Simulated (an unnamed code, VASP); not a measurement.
Two plane-wave programs on RuF2

```xyz
3
Lattice="3.2271 0.0000 0.0000 -1.6136 2.7948 0.0000 0.0000 0.0000 28.4176" Properties=species:S:1:pos:R:3 pbc="T T T"
Ru    0.0000    0.0000    9.0000
F     0.0000    1.8632    9.9927
F     1.6136    0.9316    8.0073
```

Alike in both runs: task single point; functional r2SCAN; k mesh 12 × 12 × 1; no spin polarisation.

|  | VASP | unnamed code |
| --- | --- | --- |
| version | VASP 6.6.1 | unnamed code |
| potentials or method | VASP PAW PBE potentials, release 64 (Ru_pv, F) | plane waves, PAW |
| plane-wave cutoff (eV) | 520 | 500 |
| occupations | gaussian, width 0.01 eV | fixed |
| valence electrons in the cell | 28 | 30 |

```csv
,VASP,unnamed code,unnamed code less VASP
gap on the k mesh at the Fermi level (eV),1.50,1.52,+0.016
rms of the force components (eV/Å),0.033,0.000,-0.0329
```

VASP's potentials were made for PBE, not for r2SCAN. Atom by atom the forces differ by 0.033 eV/Å (rms over components). VASP's potentials hold 28 valence electrons a cell and the unnamed code's 30, so a difference there can come from the potentials and not from the codes.

Cost of the runs:

- unnamed code: 8.4 s of wall time on 2 threads of an Arm Neoverse V2, started by `dft run input.yaml --threads 2 --pin off --max-ram 2764MiB --backend cpu --events-out ev --progress --plain --runs-dir out`.

Each run was timed once on a host shared with other jobs, which can slow it. A time includes anything else that the run computed. The unnamed code was a development build. These times show the scale of the cost.
